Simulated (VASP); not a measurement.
Input of a VASP 6.6.1 run:

File INCAR:

```
SYSTEM = SrSi2Au
ALGO = Normal
EDIFF = 1E-6
ENCUT = 520
GGA = PE
ISIF = 2
ISMEAR = 0
LASPH = .TRUE.
LCHARG = .FALSE.
LREAL = .FALSE.
LWAVE = .FALSE.
NBANDS = 22
NELM = 80
PREC = Accurate
SIGMA = 0.1
```

Contents of KPOINTS:

```
k-points
0
G
  12 10 10
  0 0 0
```

The input POSCAR:

```
SrSi2Au
1.0
    4.1930079000      0.0000000000      0.0000000000
    0.0000000000      4.7216379000      0.0000000000
    0.0000000000      0.0000000000      5.0019789000
Sr Si Au
1 2 1
Direct
    0.0000000000      0.5000000000      0.0000000000
    0.5000000000      0.0000000000      0.7664350000
    0.5000000000      0.0000000000      0.2335650000
    0.0000000000      0.0000000000      0.5000000000
```

Potentials or basis: VASP PAW PBE potentials, release 64 (Sr_sv, Si, Au).

Launch:

```bash
$ cat potpaw_PBE.64/Sr_sv/POTCAR potpaw_PBE.64/Si/POTCAR potpaw_PBE.64/Au/POTCAR > POTCAR
$ mpirun -np 1 vasp_std > vasp.out
```

Problem. What does it give for the pressure?

Solution. 0.0 GPa.

Problem. Predict the largest force.

Solution. 0.014 eV/Å.

Problem. Predict the band gap on the k mesh.

Solution. Zero (an odd number of electrons rules out a gap without spin polarisation).

Forces on the atoms (eV/Å):
```
Sr   0.000  0.000  0.000
Si   0.000  0.000 -0.014
Si   0.000  0.000  0.014
Au   0.000  0.000  0.000
```

Caveat: spin-orbit coupling is left out, which moves the levels of the heavy elements; an odd number of electrons without spin polarisation forces a metal; a magnetic or distorted state may lie lower.

Timing: the PBE single point behind this (4 atoms in its input) took 3.1 min (wall time) on one MPI rank of Intel Xeon 6975P-C (Granite Rapids). The host was shared with other jobs, which can slow a run.
